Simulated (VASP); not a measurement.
Set up this calculation in VASP 6.6.1, as the native input.

```yaml
Task: electric field gradients
Functional: r2SCAN
Potentials_or_basis: VASP PAW PBE potentials, release 64 (Ru_sv)
Cutoff: 460 eV
k_mesh: 16 × 16 × 9
Occupations: fermi-dirac, width 0.05 eV
Spin: no spin polarisation
Dipole_correction: no
Further_INCAR_settings: ALGO = Normal; EDIFF = 1e-08; NBANDS = 23
```

Ru:

```
Ru
1.0
     2.72262    0.00000    0.00000
    -1.36131    2.35786    0.00000
     0.00000    0.00000    4.28850
Ru
2
Direct
  0.33333 0.66667 0.25000
  0.66667 0.33333 0.75000
```

One way to write it, as run:

POSCAR

```
Ru
1.0
    2.7226196171      0.0000000000      0.0000000000
   -1.3613098085      2.3578577533      0.0000000000
    0.0000000000      0.0000000000      4.2884975680
Ru
2
Direct
    0.3333333333      0.6666666667      0.2500000000
    0.6666666667      0.3333333333      0.7500000000
```

INCAR.step1

```
SYSTEM = Ru
PREC = Accurate ; ENCUT = 460
ISMEAR = -1 ; SIGMA = 0.05
LREAL = .FALSE. ; LASPH = .TRUE.
NELM = 120 ; NBANDS = 23
GGA = PE ; ALGO = Normal
EDIFF = 1E-5 ; LWAVE = .TRUE.
LCHARG = .FALSE. ; GGA_COMPAT = .FALSE.
```

INCAR.step2

```
SYSTEM = Ru
PREC = Accurate ; ENCUT = 460
EDIFF = 1E-8 ; ISMEAR = -1
SIGMA = 0.05 ; LREAL = .FALSE.
LASPH = .TRUE. ; NELM = 120
ALGO = Normal ; ISIF = 2
LWAVE = .FALSE. ; LCHARG = .FALSE.
METAGGA = R2SCAN ; LMIXTAU = .TRUE.
LEFG = .TRUE. ; NBANDS = 23
ISTART = 1 ; GGA_COMPAT = .FALSE.
```

KPOINTS

```
regular mesh
0
G
  16 16 9
  0 0 0
```

Potentials or basis: VASP PAW PBE potentials, release 64 (Ru_sv).

Launch:

```console
$ cat potpaw_PBE.64/Ru_sv/POTCAR > POTCAR
$ cp INCAR.step1 INCAR
$ mpirun -np 1 vasp_std > vasp.out
$ cp INCAR.step2 INCAR
$ mpirun -np 1 vasp_std > vasp.out
```

Results of the run:

The pressure is -7.4 GPa, the band gap on the k mesh is zero (bands 16 and 17 overlap by 3.21 eV) and the largest electric field gradient by atom is Ru -15.3 V/Å².

Caveat: the cell stands under tension; without QUAD_EFG the Cq values of the log hold for a quadrupole moment of 1 mb, not for the nuclei; the PAW data sets were made with another functional, which shifts forces and pressure a little.

Run time: 4.2 min on 1 thread of Intel(R) Xeon(R) Platinum 8259CL CPU @ 2.50GHz (Skylake/Cascade Lake), on a shared host, peak memory 0.18 GiB.
